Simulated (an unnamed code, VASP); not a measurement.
# One calculation of InSe2, two programs

POSCAR

```
InSe2
1.0
    6.1621803235      0.0000000000      0.0000000000
    0.0000000000      6.1621803235      0.0000000000
    0.0000000000      0.0000000000      3.9690665166
In Se
2 4
Direct
    0.0000000000      0.0000000000      0.0000000000
    0.5000000000      0.5000000000      0.5000000000
    0.3060000000      0.3060000000      0.0000000000
    0.1940000000      0.8060000000      0.5000000000
    0.6940000000      0.6940000000      0.0000000000
    0.8060000000      0.1940000000      0.5000000000
```

INCAR.step1

```
SYSTEM = InSe2
PREC = Accurate
ENCUT = 600
ISMEAR = 0
SIGMA = 0.1
LREAL = .False.
LASPH = .True.
NELM = 80
GGA = PE
ALGO = Normal
EDIFF = 1E-4
LWAVE = .True.
LCHARG = .False.
```

File INCAR.step2:

```
SYSTEM = InSe2
PREC = Accurate
ENCUT = 600
EDIFF = 1E-7
ISMEAR = 0
SIGMA = 0.1
LREAL = .False.
LASPH = .True.
NELM = 80
ALGO = Normal
ISIF = 3
LWAVE = .False.
LCHARG = .False.
METAGGA = R2SCAN
LMIXTAU = .True.
IBRION = 2
NSW = 90
EDIFFG = -0.04
ISTART = 1
```

Contents of KPOINTS:

```
Automatic mesh
0
Gamma
  4 4 4
  0 0 0
```

Input for the unnamed code:

```yaml
crystal:
  lattice:
    - [6.1621803235, 0.0, 0.0]
    - [0.0, 6.1621803235, 0.0]
    - [0.0, 0.0, 3.9690665166]
  atoms:
    - { symbol: In, position: [0.0, 0.0, 0.0] }
    - { symbol: In, position: [0.5, 0.5, 0.5] }
    - { symbol: Se, position: [0.306, 0.306, 0.0] }
    - { symbol: Se, position: [0.194, 0.806, 0.5] }
    - { symbol: Se, position: [0.694, 0.694, 0.0] }
    - { symbol: Se, position: [0.806, 0.194, 0.5] }
basis:
  ecutwfc: 500
kpoints:
  mp_grid: { grid: [4, 4, 4] }
hamiltonian:
  xc: r2scan
scf:
  occupations: { method: gaussian, width: 0.1 }
  lower_state_search: "off"
output:
  forces: true
  stress: true
  eigenvalues: true
relax:
  adjacent_minimum: "off"
  f_tol: 0.04
  max_steps: 70
  cell: { stress_tol: 0.4 }
```

Alike in both runs: task relaxation of cell and atoms; functional r2SCAN; k mesh 4 × 4 × 4; occupations gaussian, width 0.1 eV; no spin polarisation.

|  | VASP | unnamed code |
| --- | --- | --- |
| version | VASP 6.6.1 | unnamed code |
| potentials or method | VASP PAW PBE potentials, release 64 (In_d, Se) | scalar-relativistic, plane waves, PAW |
| plane-wave cutoff (eV) | 600 | 500 |
| valence electrons in the cell | 50 | 90 |

The unnamed code gave:

```
gap on the k mesh at the Fermi level, each at its own relaxed structure (eV)  : none
relaxed volume (Å³/atom)                                                      : 27.92
relaxed length of the cell vector where the two differ most in proportion (Å) : 4.101
```

Question: Which values does VASP return?

Answer: gap on the k mesh at the Fermi level, each at its own relaxed structure (eV): none; relaxed volume (Å³/atom): 27.89; relaxed length of the cell vector where the two differ most in proportion (Å): 4.091.

VASP's potentials were made for PBE, not for r2SCAN. A gap of «none» marks a metal or a gap that the smearing closes. VASP's potentials hold 50 valence electrons a cell and the unnamed code's 90, so a difference there can come from the potentials and not from the codes.

The k mesh is coarse, so the values compare programs but aren't converged.

Cost of the runs:

- unnamed code: 116 s of wall time on 1 thread of an Arm Neoverse V2, started by `dft run input.yaml --threads 1 --pin off --max-ram 3072MiB --backend cpu --events-out ev --progress --plain --runs-dir out`.

Each run was timed once on a shared host, so it is rough. The unnamed code's time covers its whole relaxation, of 5 steps. The unnamed code was a development build.
